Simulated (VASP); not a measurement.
Input of a VASP 6.6.1 run:

The input INCAR:

```
SYSTEM = InSb
  ALGO = Normal
  DIPOL = 0.5 0.5 0.400
  EDIFF = 1E-6
  ENCUT = 400
  GGA = PE
  GGA_COMPAT = .FALSE.
  IDIPOL = 3
  ISIF = 2
  ISMEAR = 0
  IVDW = 12
  LASPH = .TRUE.
  LCHARG = .FALSE.
  LDIPOL = .TRUE.
  LREAL = .FALSE.
  LWAVE = .FALSE.
  NBANDS = 26
  NELM = 120
  NELMDL = -8
  PREC = Accurate
  SIGMA = 0.05
```

File KPOINTS:

```
k-points
0
G
  6 6 1
  0 0 0
```

The input POSCAR:

```
InSb
1.0
    4.6453219063      0.0000000000      0.0000000000
   -2.3226609532      4.0229667796      0.0000000000
    0.0000000000      0.0000000000     19.0491162848
In Sb
2 2
Direct
    0.3333333333      0.6666666667      0.2768925374
    0.6666666667      0.3333333333      0.5642842494
    0.6666666667      0.3333333333      0.2362314310
    1.0000000000      0.0000000000      0.5236231431
```

Potentials or basis: VASP PAW PBE potentials, release 64 (In_d, Sb).

Command:

```bash
$ cat potpaw_PBE.64/In_d/POTCAR potpaw_PBE.64/Sb/POTCAR > POTCAR
$ mpirun -np 1 vasp_std > vasp.out
```

(1) Estimate the band gap on the k mesh.

(2) Estimate the largest force.

(3) Estimate the dispersion energy per atom.

Answers

(1) 0.15 eV, direct.

(2) 0.089 eV/Å.

(3) -0.172 eV.

Caveat: spin-orbit coupling is left out, which moves the levels of the heavy elements.

Time and hardware: the PBE+D3(BJ) single point behind this (4 atoms in its input) took 74 s on one MPI rank of Intel Xeon Platinum 8559C (Emerald Rapids). The host was shared, so the time is rough.
